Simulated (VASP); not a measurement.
# CaPd (Pm-3m) in VASP: further runs

Runs on CaPd. Level: LDA. Tasks: single point.

All numbers are computed with VASP 6.6.1; they aren't measurements. Logs are shortened: lines on timing, memory, paths and dates and some standing lists are left out, and cuts for length are marked.

### Step 1. The cell of the first run

Symmetry: Pm-3m, No. 221, cubic system. The conventional cell has a = 3.506 Å, b = 3.506 Å, c = 3.506 Å, α = 90.00°, β = 90.00°, γ = 90.00°. Within 4.0 Å of Ca (site symmetry m-3m) lie 8 Pd at 3.04 Å and 6 Ca at 3.51 Å. Pd (site symmetry m-3m) has 8 Ca at 3.04 Å and 6 Pd at 3.51 Å within 4.0 Å.

### Step 2. Single point, LDA, collinear spin, zero start

INCAR reads:

```
SYSTEM = CaPd
PREC     = Accurate       ! precision mode
ENCUT    = 500            ! plane-wave cutoff, eV
EDIFF    = 1E-6           ! SCF threshold, eV
ISMEAR   = -1             ! smearing method
SIGMA    = 0.1            ! smearing width, eV
LREAL    = .FALSE.        ! projectors in reciprocal space
LASPH    = .TRUE.         ! aspherical terms in the spheres
NELM     = 200            ! most SCF steps
ALGO     = Normal         ! electronic algorithm
ISIF     = 2              ! what is computed and relaxed
LWAVE    = .FALSE.        ! write WAVECAR
LCHARG   = .FALSE.        ! write CHGCAR
ISPIN    = 2              ! spin polarisation
MAGMOM   = 0 0            ! initial moments
LORBIT   = 11             ! projections on sites
NUPDOWN  = 0.0            ! fixed moment
LMAXMIX  = 4              ! l up to which the mixer works
GGA      = CA             ! functional
NBANDS   = 21             ! bands
GGA_COMPAT= .FALSE.
```

KPOINTS reads:

```
regular mesh
0
G
  9 9 9
  0 0 0
```

POSCAR reads:

```
CaPd
1.0
    3.5056854800      0.0000000000      0.0000000000
    0.0000000000      3.5056854800      0.0000000000
    0.0000000000      0.0000000000      3.5056854800
Ca Pd
1 1
Direct
    0.0000000000      0.0000000000      0.0000000000
    0.5000000000      0.5000000000      0.5000000000
```

Potentials or basis: VASP PAW LDA potentials, release 64 (Ca_sv, Pd).

Run with:

```
cat potpaw_LDA.64/Ca_sv/POTCAR potpaw_LDA.64/Pd/POTCAR > POTCAR
mpirun -np 1 vasp_std > vasp.out
```

OUTCAR:

```text
SYSTEM = CaPd
   PREC = Accurate
   ENCUT = 500
   EDIFF = 1E-6
   ISMEAR = -1
   LREAL = .FALSE.
   LASPH = .TRUE.
   NELM = 200
   ISIF = 2
   ISPIN = 2
   LORBIT = 11
   NUPDOWN = 0.0
   GGA = CA

 ion  position               nearest neighbor table
   1  0.000  0.000  0.000-   2 3.04   2 3.04   2 3.04   2 3.04   2 3.04   2 3.04   2 3.04   2 3.04

   2  0.500  0.500  0.500-   1 3.04   1 3.04   1 3.04   1 3.04   1 3.04   1 3.04   1 3.04   1 3.04

  LATTYP: Found a simple cubic cell.
 ALAT       =     3.5056854800

  Lattice vectors:

 A1 = (   3.5056854800,   0.0000000000,   0.0000000000)
 A2 = (   0.0000000000,   3.5056854800,   0.0000000000)
 A3 = (   0.0000000000,   0.0000000000,   3.5056854800)

Analysis of symmetry for initial positions (statically):
=====================================================================
 Subroutine PRICEL returns:
 Original cell was already a primitive cell.

 Routine SETGRP: Setting up the symmetry group for a
 simple cubic supercell.

 Subroutine GETGRP returns: Found 48 space group operations
 (whereof 48 operations were pure point group operations)
 out of a pool of 48 trial point group operations.

The static configuration has the point symmetry O_h .

Analysis of symmetry for dynamics (positions and initial velocities):
=====================================================================
 Subroutine PRICEL returns:
 Original cell was already a primitive cell.

 Routine SETGRP: Setting up the symmetry group for a
 simple cubic supercell.

 Subroutine GETGRP returns: Found 48 space group operations
 (whereof 48 operations were pure point group operations)
 out of a pool of 48 trial point group operations.

The dynamic configuration has the point symmetry O_h .

Analysis of structural, dynamic, and magnetic symmetry:
=====================================================================
 Subroutine PRICEL returns:
 Original cell was already a primitive cell.

 Routine SETGRP: Setting up the symmetry group for a
 simple cubic supercell.

 Subroutine GETGRP returns: Found 48 space group operations
 (whereof 48 operations were pure point group operations)
 out of a pool of 48 trial point group operations.

The overall configuration has the point symmetry O_h .

 Subroutine INISYM returns: Found 48 space group operations
 (whereof 48 operations are pure point group operations),
 and found     1 'primitive' translations

----------------------------------------------------------------------------------------

                                     Primitive cell

  volume of cell :      43.0843

  direct lattice vectors                    reciprocal lattice vectors
     3.505685480  0.000000000  0.000000000     0.285250918  0.000000000  0.000000000
     0.000000000  3.505685480  0.000000000     0.000000000  0.285250918  0.000000000
     0.000000000  0.000000000  3.505685480     0.000000000  0.000000000  0.285250918

  length of vectors
     3.505685480  3.505685480  3.505685480     0.285250918  0.285250918  0.285250918

  position of ions in fractional coordinates (direct lattice)
     0.000000000  0.000000000  0.000000000
     0.500000000  0.500000000  0.500000000

  ion indices of the primitive-cell ions
   primitive index   ion index
                 1           1
                 2           2

----------------------------------------------------------------------------------------

 KPOINTS: regular mesh

Automatic generation of k-mesh.
 Grid dimensions read from file:
 generate k-points for:    9    9    9

 Generating k-lattice:

  Cartesian coordinates                     Fractional coordinates (reciprocal lattice)
     0.031694546  0.000000000  0.000000000     0.111111111  0.000000000  0.000000000
     0.000000000  0.031694546  0.000000000     0.000000000  0.111111111  0.000000000
     0.000000000  0.000000000  0.031694546     0.000000000  0.000000000  0.111111111

  Length of vectors
     0.031694546  0.031694546  0.031694546

  Shift w.r.t. Gamma in fractional coordinates (k-lattice)
     0.000000000  0.000000000  0.000000000

 Subroutine IBZKPT returns following result:
 ===========================================

 Found     35 irreducible k-points:

 Following reciprocal coordinates:
            Coordinates               Weight
  0.000000  0.000000  0.000000      1.000000
  0.111111  0.000000  0.000000      6.000000
  0.222222  0.000000  0.000000      6.000000
  0.333333  0.000000  0.000000      6.000000
  0.444444  0.000000  0.000000      6.000000
  0.111111  0.111111  0.000000     12.000000
[... 16 lines left out ...]
  0.333333  0.333333  0.111111     24.000000
  0.444444  0.333333  0.111111     48.000000
 [... further k-points ...]
   k-points           NKPTS =     35   k-points in BZ     NKDIM =     35   number of bands    NBANDS=     21
   number of dos      NEDOS =    301   number of ions     NIONS =      2
   total plane-waves  NPLWV =  21952
   dimension x,y,z NGX =    28 NGY =   28 NGZ =   28
   dimension x,y,z NGXF=    56 NGYF=   56 NGZF=   56
   ions per type =               1   1
   NGX,Y,Z   is equivalent  to a cutoff of  13.28, 13.28, 13.28 a.u.
   NGXF,Y,Z  is equivalent  to a cutoff of  26.56, 26.56, 26.56 a.u.
 SYSTEM =  CaPd
   PREC   = accura    normal or accurate (medium, high low for compatibility)
   ISTART =      0    job   : 0-new  1-cont  2-samecut
   ICHARG =      2    charge: 1-file 2-atom 10-const
   ISPIN  =      2    spin polarized calculation?
   LNONCOLLINEAR =      F non collinear calculations
   LSORBIT =      F    spin-orbit coupling
   LASPH  =      T    aspherical Exc in radial PAW
   ENCUT  =  500.0 eV  36.75 Ry    6.06 a.u.   6.39  6.39  6.39*2*pi/ulx,y,z
   NELM   =    200;   NELMIN=  2; NELMDL= -5     # of ELM steps
   EDIFF  = 0.1E-05   stopping-criterion for ELM
   LREAL  =      F    real-space projection
   EDIFFG = 0.1E-04   stopping-criterion for IOM
   NSW    =      0    number of steps for IOM
   IBRION =     -1    ionic relax: 0-MD 1-quasi-New 2-CG
   NFREE  =      0    steps in history (QN), initial steepest desc. (CG)
   ISIF   =      2    stress and relaxation
   ISYM   =      2    0-nonsym 1-usesym 2-fastsym
   POTIM  = 0.5000    time-step for ionic-motion
   TEBEG  =    0.0;   TEEND  =   0.0 temperature during run
   PSTRESS=    0.0 pullay stress
   NELECT =      20.0000    total number of electrons
   NUPDOWN=       0.0000    fix difference up-down
   EMIN   =  10.00;   EMAX   =-10.00  energy-range for DOS
   EFERMI =   0.00;   METHOD = LEGACY
   ISMEAR =    -1;   SIGMA  =   0.10  broadening in eV -4-tet -1-fermi 0-gaus
   EFERMI_NEDOS =   21; number of points for ismear=-14 and -15
   IALGO  =     38    algorithm
   IMIX   =      4    mixing-type and parameters
     AMIX     =   0.40;   BMIX     =  1.00
     AMIX_MAG =   1.60;   BMIX_MAG =  1.00
  volume/ion in A,a.u.               =      21.54       145.37
  Fermi-wavevector in a.u.,A,eV,Ry     =   1.267589  2.395396 21.861603  1.606782
  Thomas-Fermi vector in A             =   2.400729
   LORBIT       =     11    0 simple, 1 ext, 2 COOP (PROOUT), +10 PAW based schemes
   GGA     = CA    functional components
   LHFCALC =     F    Hartree Fock is set to
   AEXX    =    0.0000 exact exchange contribution
   IVDW    =     0    specifies the selected vdW correction
   LEPSILON=     F    determine dielectric tensor
   LRPA    =     F    only Hartree local field effects (RPA)
 spin polarized calculation
  energy-cutoff  :      500.00
  volume of cell :       43.08
 maximum number of plane-waves:      1107
 NGX is ok and might be reduce to    28

 number of electron      19.9999996 magnetization       0.0000000

 number of electron      19.9999996 magnetization      -0.0000000

 Free energy of the ion-electron system (eV)
  ---------------------------------------------------
  ext. energy  EPLUGINS =         0.00000000
  ---------------------------------------------------
  free energy    TOTEN  =        -9.98220316 eV

  energy without entropy =       -9.95299998  energy(sigma->0) =       -9.96760157

 E-fermi :   5.1640     XC(G=0): -10.8501

 val. band max:        5.1216340717   @ k =   0.4444   0.0000   0.0000
 cond. band min:       5.1641076570   @ k =   0.4444   0.1111   0.0000
 fundamental gap:      0.0424735853
 Fermi energy:         5.1639745740

 spin component 1

 k-point     1 :       0.0000    0.0000    0.0000
  band No.  band energies     occupation
      1     -34.8153      1.00000
      2     -16.0448      1.00000
      3     -16.0448      1.00000
      4     -16.0448      1.00000
      5      -0.0683      1.00000
      6       1.8095      1.00000
[... 13 lines left out ...]
     20      19.8658      0.00000
     21      19.8658      0.00000

 k-point     2 :       0.1111    0.0000    0.0000
  band No.  band energies     occupation
      1     -34.8126      1.00000
      2     -16.0771      1.00000
      3     -16.0428      1.00000
      4     -16.0428      1.00000
      5       0.1215      1.00000
      6       1.8553      1.00000
[... 13 lines left out ...]
     20      19.4636      0.00000
     21      20.5219      0.00000

 k-point     3 :       0.2222    0.0000    0.0000
  band No.  band energies     occupation
      1     -34.8058      1.00000
      2     -16.1576      1.00000
      3     -16.0376      1.00000
      4     -16.0376      1.00000
      5       0.6563      1.00000
      6       1.9767      1.00000
[... 13 lines left out ...]
     20      19.0576      0.00000
     21      21.3852      0.00000
[... 457 lines left out ...]
 k-point    23 :       0.3333    0.3333    0.1111
  band No.  band energies     occupation
      1     -34.7798      1.00000
      2     -16.2183      1.00000
      3     -16.2078      1.00000
      4     -16.0420      1.00000
      5       1.9477      1.00000
      6       2.1975      1.00000
[... 13 lines left out ...]
     20      18.5050      0.00000
     21      19.3669      0.00000

 k-point    24 :       0.4444    0.3333    0.1111
  band No.  band energies     occupation
      1     -34.7752      1.00000
      2     -16.2659      1.00000
      3     -16.2043      1.00000
      4     -16.0365      1.00000
      5       1.9894      1.00000
      6       2.0848      1.00000
[... 13 lines left out ...]
     20      17.9947      0.00000
     21      18.5931      0.00000

 [... further k-points ...]

 spin component 2

 k-point     1 :       0.0000    0.0000    0.0000
  band No.  band energies     occupation
      1     -34.8153      1.00000
      2     -16.0448      1.00000
      3     -16.0448      1.00000
      4     -16.0448      1.00000
      5      -0.0683      1.00000
      6       1.8095      1.00000
[... 13 lines left out ...]
     20      19.8658      0.00000
     21      19.8658      0.00000

 k-point     2 :       0.1111    0.0000    0.0000
  band No.  band energies     occupation
      1     -34.8126      1.00000
      2     -16.0771      1.00000
      3     -16.0428      1.00000
      4     -16.0428      1.00000
      5       0.1215      1.00000
      6       1.8553      1.00000
[... 13 lines left out ...]
     20      19.4636      0.00000
     21      20.5219      0.00000

 k-point     3 :       0.2222    0.0000    0.0000
  band No.  band energies     occupation
      1     -34.8058      1.00000
      2     -16.1576      1.00000
      3     -16.0376      1.00000
      4     -16.0376      1.00000
      5       0.6563      1.00000
      6       1.9767      1.00000
[... 13 lines left out ...]
     20      19.0576      0.00000
     21      21.3852      0.00000
[... 457 lines left out ...]
 k-point    23 :       0.3333    0.3333    0.1111
  band No.  band energies     occupation
      1     -34.7799      1.00000
      2     -16.2183      1.00000
      3     -16.2078      1.00000
      4     -16.0421      1.00000
      5       1.9477      1.00000
      6       2.1975      1.00000
[... 13 lines left out ...]
     20      18.5050      0.00000
     21      19.3669      0.00000

 k-point    24 :       0.4444    0.3333    0.1111
  band No.  band energies     occupation
      1     -34.7752      1.00000
      2     -16.2659      1.00000
      3     -16.2043      1.00000
      4     -16.0365      1.00000
      5       1.9894      1.00000
      6       2.0848      1.00000
[... 13 lines left out ...]
     20      17.9947      0.00000
     21      18.5931      0.00000

 [... further k-points ...]
[... 5 lines left out ...]
  --------------------------------------------------------------------------------------
  -------------------------------------------------------------------------------------
  Total       -1.2830939     -1.2830939     -1.2830939     -0.0000000      0.0000000      0.0000000
  in kB      -47.7144770    -47.7144770    -47.7144770     -0.0000000      0.0000000      0.0000000
  external PRESSURE =     -47.7144770 kB  Pullay stress =       0.0000000 kB

 VOLUME and BASIS-vectors are now :
 -----------------------------------------------------------------------------
  energy-cutoff  :      500.00
  volume of cell :       43.08
      direct lattice vectors                 reciprocal lattice vectors
     3.505685480  0.000000000  0.000000000     0.285250918  0.000000000  0.000000000
     0.000000000  3.505685480  0.000000000     0.000000000  0.285250918  0.000000000
     0.000000000  0.000000000  3.505685480     0.000000000  0.000000000  0.285250918

 POSITION                                       TOTAL-FORCE (eV/Angst)
 -----------------------------------------------------------------------------------
      0.00000      0.00000      0.00000         0.000000      0.000000      0.000000
      1.75284      1.75284      1.75284         0.000000      0.000000      0.000000
 -----------------------------------------------------------------------------------
    total drift:                                0.000000      0.000000      0.000000

  FREE ENERGIE OF THE ION-ELECTRON SYSTEM (eV)
  ---------------------------------------------------
  free  energy   TOTEN  =        -9.9822031634 eV

  energy  without entropy=       -9.9529999821  energy(sigma->0) =       -9.96760157

 total charge

# of ion       s       p       d       tot
------------------------------------------
    1        2.072   5.844   0.269   8.184
    2        0.575   0.190   8.597   9.362
--------------------------------------------------
tot          2.646   6.033   8.866  17.546

 magnetization (x)

# of ion       s       p       d       tot
------------------------------------------
    1       -0.000   0.000   0.000  -0.000
    2        0.000  -0.000   0.000   0.000
--------------------------------------------------
tot          0.000  -0.000   0.000   0.000
```

It took 52 s on 1 thread of Intel Xeon 8481C, shared host; peak memory 0.18 GiB.

What came out:

| Item | Value |
| --- | --- |
| Free energy | -9.9822 eV |
| Pressure | -4.8 GPa |
| Net moment | 0.00 μB per cell |
| Valence electrons inside the program's atomic spheres | Ca 8.18; Pd 9.36 |

Caveat: the cell stands under tension; the total moment is fixed, so each spin has its own Fermi level.

### Step 3. Single point, LDA, collinear spin

INCAR reads:

```
PREC = Accurate ; ENCUT = 500
EDIFF = 1E-6 ; ISMEAR = -1
SIGMA = 0.1 ; LREAL = F
LASPH = T ; NELM = 200
ALGO = Normal ; ISIF = 2
LWAVE = F ; LCHARG = T
ISPIN = 2 ; MAGMOM = 0 0.75
LORBIT = 11 ; NUPDOWN = 0.75
LMAXMIX = 4 ; GGA = CA
LELF = T ; LVHAR = T
NBANDS = 21 ; GGA_COMPAT = F
```

KPOINTS reads:

```
Automatic mesh
0
Gamma
  9 9 9
```

POSCAR is that of step 2.

Potentials or basis: VASP PAW LDA potentials, release 64 (Ca_sv, Pd).

Run with:

```
cat potpaw_LDA.64/Ca_sv/POTCAR potpaw_LDA.64/Pd/POTCAR > POTCAR
mpirun -np 1 vasp_std > vasp.out
```

Run time: 49 s. Hardware: 1 thread of Intel Xeon (Emerald Rapids), shared host; peak memory 0.18 GiB.

The run converged. Its results:

```yaml
Free_energy: -9.6677 eV
Pressure: -4.3 GPa
Net_moment: 0.75 μB per cell
Site_moments: Ca +0.11; Pd +0.33 μB
Valence_electrons_inside_the_program's_atomic_spheres: Ca 8.19; Pd 9.34
```

Caveat: the cell stands under tension; the total moment is fixed, so each spin has its own Fermi level and the state may be an excited one.

### Step 4. Single point, LDA, collinear spin

INCAR reads:

```
SYSTEM = CaPd
PREC = Accurate
ENCUT = 500
EDIFF = 1E-6
ISMEAR = -1
SIGMA = 0.1
LREAL = .False.
LASPH = .True.
NELM = 200
ALGO = Normal
ISIF = 2
LWAVE = .False.
LCHARG = .False.
ISPIN = 2
MAGMOM = 0 0.2
LORBIT = 11
NUPDOWN = 0.2
LMAXMIX = 4
GGA = CA
NBANDS = 21
GGA_COMPAT = .False.
```

KPOINTS reads:

```
regular mesh
0
Gamma
  9 9 9
  0 0 0
```

POSCAR is that of step 3.

Run with:

```
cat potpaw_LDA.64/Ca_sv/POTCAR potpaw_LDA.64/Pd/POTCAR > POTCAR
mpirun -np 1 vasp_std > vasp.out
```

Wall time 33 s (1 thread of Intel Xeon (Emerald Rapids), shared host); peak memory 0.18 GiB.

Results (log left out):

* Free energy: -9.9630 eV
* Pressure: -4.7 GPa
* Net moment: 0.20 μB per cell
* Site moments: Ca +0.03; Pd +0.10 μB
* Valence electrons inside the program's atomic spheres: Ca 8.18; Pd 9.36

Caveat: the cell stands under tension; the total moment is fixed, so each spin has its own Fermi level and the state may be an excited one.

### Step 5. Overview

| spin | fixed moment (μB) | pressure (GPa) | moment (μB) |
| --- | --- | --- | --- |
| collinear, zero start | 0.0 | -4.8 | 0.00 |
| collinear | 0.75 | -4.3 | 0.75 |
| collinear | 0.2 | -4.7 | 0.20 |

Alike in all rows: task single point; level LDA; potentials or basis VASP PAW LDA potentials, release 64 (Ca_sv, Pd); cell as given; k mesh 9 × 9 × 9; cutoff (eV) 500; smearing fermi-dirac 0.1 eV.

Caveats: the cell stands under tension; the total moment is fixed, so each spin has its own Fermi level and the state may be an excited one (at least some runs); the total moment is fixed, so each spin has its own Fermi level (at least some runs).

Total energies depend on the potentials used, so only differences within one code and one set of settings carry meaning.
